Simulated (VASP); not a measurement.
# MoWS4 (an interface model) in VASP: single point with PBEsol+D4

Aim: the single point of MoWS4 (an interface model) with PBEsol+D4.

Everything below comes from runs of VASP 6.6.1. Logs are shortened: lines on timing, memory, paths and dates and some standing lists are left out, and cuts for length are marked.

## (1) The cell of the first run

The cell holds layers of an interface, 6 atoms: a = 3.128 Å, b = 3.128 Å, c = 24.460 Å, α = 90.00°, β = 90.00°, γ = 120.00°.

## (2) Single point, PBEsol+D4

The input, INCAR:

```
SYSTEM = MoWS4
PREC = Accurate
ENCUT = 400
EDIFF = 1E-6
ISMEAR = 0
SIGMA = 0.04
LREAL = .False.
LASPH = .True.
NELM = 120
ALGO = Normal
ISIF = 2
LWAVE = .False.
LCHARG = .False.
LDIPOL = .True.
IDIPOL = 3
DIPOL = 0.5 0.5 0.500
GGA = PS
IVDW = 13
NBANDS = 35
GGA_COMPAT = .False.
NELMDL = -8
```

The input, KPOINTS:

```
regular mesh
0
Gamma
  12 12 1
  0 0 0
```

The input, POSCAR:

```
MoWS4
1.0
    3.1279545967      0.0000000000      0.0000000000
   -1.5639772983      2.7088881426      0.0000000000
    0.0000000000      0.0000000000     24.4600000000
S Mo W
4 1 1
Direct
    0.6666666667      0.3333333333      0.3126380273
    0.6666666667      0.3333333333      0.4401245382
    0.0000000000      0.0000000000      0.5590074467
    0.0000000000      0.0000000000      0.6874090391
    0.3333333333      0.6666666667      0.3764473622
    0.3333333333      0.6666666667      0.6231470942
```

Potentials or basis: VASP PAW PBE potentials, release 64 (S, Mo_sv, W_sv).

Launch:

```
cat potpaw_PBE.64/S/POTCAR potpaw_PBE.64/Mo_sv/POTCAR potpaw_PBE.64/W_sv/POTCAR > POTCAR
mpirun -np 1 vasp_std > vasp.out
```

OUTCAR:

```text
SYSTEM = MoWS4
   PREC = Accurate
   ENCUT = 400
   EDIFF = 1E-6
   ISMEAR = 0
   LREAL = .False.
   LASPH = .True.
   NELM = 120
   ISIF = 2
   GGA = PS
   IVDW = 13
   NELMDL = -8

 ion  position               nearest neighbor table
   1  0.667  0.333  0.313-   5 2.39   5 2.39   5 2.39
   2  0.667  0.333  0.440-   5 2.38   5 2.38   5 2.38
   3  0.000  0.000  0.559-   6 2.39   6 2.39   6 2.39
   4  0.000  0.000  0.687-   6 2.39   6 2.39   6 2.39
   5  0.333  0.667  0.376-   2 2.38   2 2.38   2 2.38   1 2.39   1 2.39   1 2.39
   6  0.333  0.667  0.623-   3 2.39   3 2.39   3 2.39   4 2.39   4 2.39   4 2.39

  LATTYP: Found a hexagonal cell.
 ALAT       =     3.1279545967
 C/A-ratio  =     7.8198066001

  Lattice vectors:

 A1 = (   3.1279545967,   0.0000000000,   0.0000000000)
 A2 = (  -1.5639772983,   2.7088881426,   0.0000000000)
 A3 = (   0.0000000000,   0.0000000000,  24.4600000000)

Analysis of symmetry for initial positions (statically):
=====================================================================
 Subroutine PRICEL returns:
 Original cell was already a primitive cell.

 Routine SETGRP: Setting up the symmetry group for a
 hexagonal supercell.

 Subroutine GETGRP returns: Found  6 space group operations
 (whereof  6 operations were pure point group operations)
 out of a pool of 24 trial point group operations.

The static configuration has the point symmetry C_3v.

Analysis of symmetry for dynamics (positions and initial velocities):
=====================================================================
 Subroutine PRICEL returns:
 Original cell was already a primitive cell.

 Routine SETGRP: Setting up the symmetry group for a
 hexagonal supercell.

 Subroutine GETGRP returns: Found  6 space group operations
 (whereof  6 operations were pure point group operations)
 out of a pool of 24 trial point group operations.

The dynamic configuration has the point symmetry C_3v.

 Subroutine INISYM returns: Found  6 space group operations
 (whereof  6 operations are pure point group operations),
 and found     1 'primitive' translations

----------------------------------------------------------------------------------------

                                     Primitive cell

  volume of cell :     207.2564

  direct lattice vectors                    reciprocal lattice vectors
     3.127954597  0.000000000  0.000000000     0.319697735  0.184577573  0.000000000
    -1.563977298  2.708888143  0.000000000     0.000000000  0.369155147  0.000000000
     0.000000000  0.000000000 24.460000000     0.000000000  0.000000000  0.040883074

  length of vectors
     3.127954597  3.127954597 24.460000000     0.369155147  0.369155147  0.040883074

  position of ions in fractional coordinates (direct lattice)
     0.666666667  0.333333333  0.312638027
     0.666666667  0.333333333  0.440124538
     0.000000000  0.000000000  0.559007447
     0.000000000  0.000000000  0.687409039
     0.333333333  0.666666667  0.376447362
     0.333333333  0.666666667  0.623147094

  ion indices of the primitive-cell ions
   primitive index   ion index
                 1           1
                 2           2
                 3           3
                 4           4
                 5           5
                 6           6

----------------------------------------------------------------------------------------

 KPOINTS: regular mesh

Automatic generation of k-mesh.
 Grid dimensions read from file:
 generate k-points for:   12   12    1

 Generating k-lattice:

  Cartesian coordinates                     Fractional coordinates (reciprocal lattice)
     0.026641478  0.015381464  0.000000000     0.083333333  0.000000000  0.000000000
     0.000000000  0.030762929  0.000000000     0.000000000  0.083333333  0.000000000
     0.000000000  0.000000000  0.040883074     0.000000000  0.000000000  1.000000000

  Length of vectors
     0.030762929  0.030762929  0.040883074

  Shift w.r.t. Gamma in fractional coordinates (k-lattice)
     0.000000000  0.000000000  0.000000000

 Subroutine IBZKPT returns following result:
 ===========================================

 Found     19 irreducible k-points:

 Following reciprocal coordinates:
            Coordinates               Weight
  0.000000  0.000000  0.000000      1.000000
  0.083333  0.000000  0.000000      6.000000
  0.166667 -0.000000  0.000000      6.000000
  0.250000  0.000000  0.000000      6.000000
  0.333333  0.000000  0.000000      6.000000
  0.416667  0.000000  0.000000      6.000000
[... 11 lines left out ...]
  0.333333  0.250000  0.000000     12.000000
  0.333333  0.333333  0.000000      2.000000
   k-points           NKPTS =     19   k-points in BZ     NKDIM =     19   number of bands    NBANDS=     35
   number of dos      NEDOS =    301   number of ions     NIONS =      6
   total plane-waves  NPLWV =  64000
   dimension x,y,z NGX =    20 NGY =   20 NGZ =  160
   dimension x,y,z NGXF=    40 NGYF=   40 NGZF=  320
   ions per type =               4   1   1
   NGX,Y,Z   is equivalent  to a cutoff of  10.63, 10.63, 10.87 a.u.
   NGXF,Y,Z  is equivalent  to a cutoff of  21.26, 21.26, 21.75 a.u.
 SYSTEM =  MoWS4
   PREC   = accura    normal or accurate (medium, high low for compatibility)
   ISTART =      0    job   : 0-new  1-cont  2-samecut
   ICHARG =      2    charge: 1-file 2-atom 10-const
   ISPIN  =      1    spin polarized calculation?
   LNONCOLLINEAR =      F non collinear calculations
   LSORBIT =      F    spin-orbit coupling
   LASPH  =      T    aspherical Exc in radial PAW
   ENCUT  =  400.0 eV  29.40 Ry    5.42 a.u.   5.10  5.10 39.89*2*pi/ulx,y,z
   NELM   =    120;   NELMIN=  2; NELMDL= -8     # of ELM steps
   EDIFF  = 0.1E-05   stopping-criterion for ELM
   LREAL  =      F    real-space projection
   EDIFFG = 0.1E-04   stopping-criterion for IOM
   NSW    =      0    number of steps for IOM
   IBRION =     -1    ionic relax: 0-MD 1-quasi-New 2-CG
   NFREE  =      0    steps in history (QN), initial steepest desc. (CG)
   ISIF   =      2    stress and relaxation
   ISYM   =      2    0-nonsym 1-usesym 2-fastsym
   POTIM  = 0.5000    time-step for ionic-motion
   TEBEG  =    0.0;   TEEND  =   0.0 temperature during run
   PSTRESS=    0.0 pullay stress
   NELECT =      52.0000    total number of electrons
   NUPDOWN=      -1.0000    fix difference up-down
   EMIN   =  10.00;   EMAX   =-10.00  energy-range for DOS
   EFERMI =   0.00;   METHOD = LEGACY
   ISMEAR =     0;   SIGMA  =   0.04  broadening in eV -4-tet -1-fermi 0-gaus
   EFERMI_NEDOS =   21; number of points for ismear=-14 and -15
   IALGO  =     38    algorithm
   IMIX   =      4    mixing-type and parameters
     AMIX     =   0.40;   BMIX     =  1.00
     AMIX_MAG =   1.60;   BMIX_MAG =  1.00
  volume/ion in A,a.u.               =      34.54       233.11
  Fermi-wavevector in a.u.,A,eV,Ry     =   1.032539  1.951216 14.505682  1.066138
  Thomas-Fermi vector in A             =   2.166742
   LORBIT       =      0    0 simple, 1 ext, 2 COOP (PROOUT), +10 PAW based schemes
   GGA     = PS    functional components
   LHFCALC =     F    Hartree Fock is set to
   AEXX    =    0.0000 exact exchange contribution
   IVDW    =    13    specifies the selected vdW correction
   LEPSILON=     F    determine dielectric tensor
   LRPA    =     F    only Hartree local field effects (RPA)
 non-spin polarized calculation
 Gauss-broadening in eV      SIGMA  =   0.04
  energy-cutoff  :      400.00
  volume of cell :      207.26
 maximum number of plane-waves:      3795
   NGX = 11   NGY = 11   NGZ = 79

 dipolmoment           0.000000      0.000000      0.000000 electrons x Angstroem

 number of electron      52.0000002 magnetization

 dipolmoment           0.000000      0.000000     -0.002098 electrons x Angstroem

 Free energy of the ion-electron system (eV)
  ---------------------------------------------------
  ext. energy  EPLUGINS =         0.00000000
  ---------------------------------------------------
  free energy    TOTEN  =       -48.65213345 eV

  energy without entropy =      -48.65213345  energy(sigma->0) =      -48.65213345

 E-fermi :   1.4900     XC(G=0):  -5.9880

 val. band max:        1.1486820874   @ k =   0.0000   0.0000   0.0000
 cond. band min:       2.4065066865   @ k =   0.3333   0.3333   0.0000
 fundamental gap:      1.2578245990
 Fermi energy:         1.4900204430

 k-point     1 :       0.0000    0.0000    0.0000
  band No.  band energies     occupation
      1     -73.1280      2.00000
      2     -60.1242      2.00000
      3     -37.4242      2.00000
      4     -37.2059      2.00000
      5     -37.2059      2.00000
      6     -34.3521      2.00000
[... 27 lines left out ...]
     34       3.9484      0.00000
     35       5.9801      0.00000

 k-point     2 :       0.0833    0.0000    0.0000
  band No.  band energies     occupation
      1     -73.1265      2.00000
      2     -60.1210      2.00000
      3     -37.4191      2.00000
      4     -37.2337      2.00000
      5     -37.2123      2.00000
      6     -34.3460      2.00000
[... 27 lines left out ...]
     34       4.0193      0.00000
     35       6.1874      0.00000

 k-point     3 :       0.1667   -0.0000    0.0000
  band No.  band energies     occupation
      1     -73.1225      2.00000
      2     -60.1122      2.00000
      3     -37.4053      2.00000
      4     -37.3091      2.00000
      5     -37.2298      2.00000
      6     -34.3291      2.00000
[... 27 lines left out ...]
     34       4.5303      0.00000
     35       6.6245      0.00000

 k-point     4 :       0.2500    0.0000    0.0000
  band No.  band energies     occupation
      1     -73.1171      2.00000
      2     -60.1002      2.00000
      3     -37.4106      2.00000
      4     -37.3864      2.00000
      5     -37.2536      2.00000
      6     -34.3060      2.00000
[... 27 lines left out ...]
     34       5.0522      0.00000
     35       7.2412      0.00000

 k-point     5 :       0.3333    0.0000    0.0000
  band No.  band energies     occupation
      1     -73.1117      2.00000
      2     -60.0882      2.00000
      3     -37.5103      2.00000
      4     -37.3673      2.00000
      5     -37.2772      2.00000
      6     -34.4107      2.00000
[... 448 lines left out ...]
 k-point    17 :       0.2500    0.2500    0.0000
  band No.  band energies     occupation
      1     -73.1062      2.00000
      2     -60.0761      2.00000
      3     -37.5345      2.00000
      4     -37.3778      2.00000
      5     -37.3483      2.00000
      6     -34.4379      2.00000
[... 27 lines left out ...]
     34       6.0634      0.00000
     35       7.6057      0.00000

 k-point    18 :       0.3333    0.2500    0.0000
  band No.  band energies     occupation
      1     -73.1042      2.00000
      2     -60.0717      2.00000
      3     -37.5391      2.00000
      4     -37.4184      2.00000
      5     -37.3413      2.00000
      6     -34.4434      2.00000
[... 27 lines left out ...]
     34       6.2764      0.00000
     35       6.9754      0.00000

 k-point    19 :       0.3333    0.3333    0.0000
  band No.  band energies     occupation
      1     -73.1035      2.00000
      2     -60.0701      2.00000
      3     -37.5069      2.00000
      4     -37.4675      2.00000
      5     -37.3388      2.00000
      6     -34.4095      2.00000
[... 27 lines left out ...]
     34       6.5957      0.00000
     35       6.9287      0.00000

------------------------ aborting loop because EDIFF is reached ----------------------------------------

 vacuum level on the upper side and lower side of the slab       (xc-potential included)        -0.177        -0.117

  DFT-D4 for vdW energy calculation

  Edisp (eV):   -1.29552

  FORCE on cell =-STRESS in cart. coord.  units (eV):
  Direction    XX          YY          ZZ          XY          YZ          ZX
  --------------------------------------------------------------------------------------
  -------------------------------------------------------------------------------------
  Total       0.07570     0.07570    -0.06023     0.00000     0.00000     0.00000
  in kB       0.58518     0.58518    -0.46560     0.00000     0.00000     0.00000
  external pressure =        0.23 kB  Pullay stress =        0.00 kB

 VOLUME and BASIS-vectors are now :
 -----------------------------------------------------------------------------
  energy-cutoff  :      400.00
  volume of cell :      207.26
      direct lattice vectors                 reciprocal lattice vectors
     3.127954597  0.000000000  0.000000000     0.319697735  0.184577573  0.000000000
    -1.563977298  2.708888143  0.000000000     0.000000000  0.369155147  0.000000000
     0.000000000  0.000000000 24.460000000     0.000000000  0.000000000  0.040883074

 POSITION                                       TOTAL-FORCE (eV/Angst)
 -----------------------------------------------------------------------------------
      1.56398      0.90296      7.64713         0.000000     -0.000000     -0.001058
      1.56398      0.90296     10.76545         0.000000      0.000000     -0.004478
      0.00000      0.00000     13.67332         0.000000     -0.000000     -0.013346
      0.00000      0.00000     16.81403        -0.000000      0.000000      0.018829
     -0.00000      1.80593      9.20790         0.000000      0.000000     -0.001887
     -0.00000      1.80593     15.24218        -0.000000      0.000000      0.001939
 -----------------------------------------------------------------------------------
    total drift:                                0.000002     -0.000001      0.000291

  FREE ENERGIE OF THE ION-ELECTRON SYSTEM (eV)
  ---------------------------------------------------
  free  energy   TOTEN  =       -49.9476558588 eV

  energy  without entropy=      -49.9476558588  energy(sigma->0) =      -49.94765586

 vacuum level on the upper side and lower side of the slab         6.347         6.432
```

Run time: 3.3 min. Hardware: 1 thread of Intel Xeon (Emerald Rapids), shared host; peak memory 0.28 GiB.

What came out:

```
Free energy                : -49.9477 eV
Largest force              : 0.019 eV/Å
Band gap on the k mesh     : 1.26 eV (least direct gap 1.65 eV)
Dispersion energy per atom : -0.216 eV
```

Forces in eV/Å, atoms in the order of the input:
```
S    0.000  0.000 -0.001
S    0.000  0.000 -0.004
S    0.000  0.000 -0.013
S    0.000  0.000  0.019
Mo   0.000  0.000 -0.002
W    0.000  0.000  0.002
```

Caveat: the PAW data sets were made with another functional, which shifts forces and pressure a little; spin-orbit coupling is left out, which moves the levels of the heavy elements.
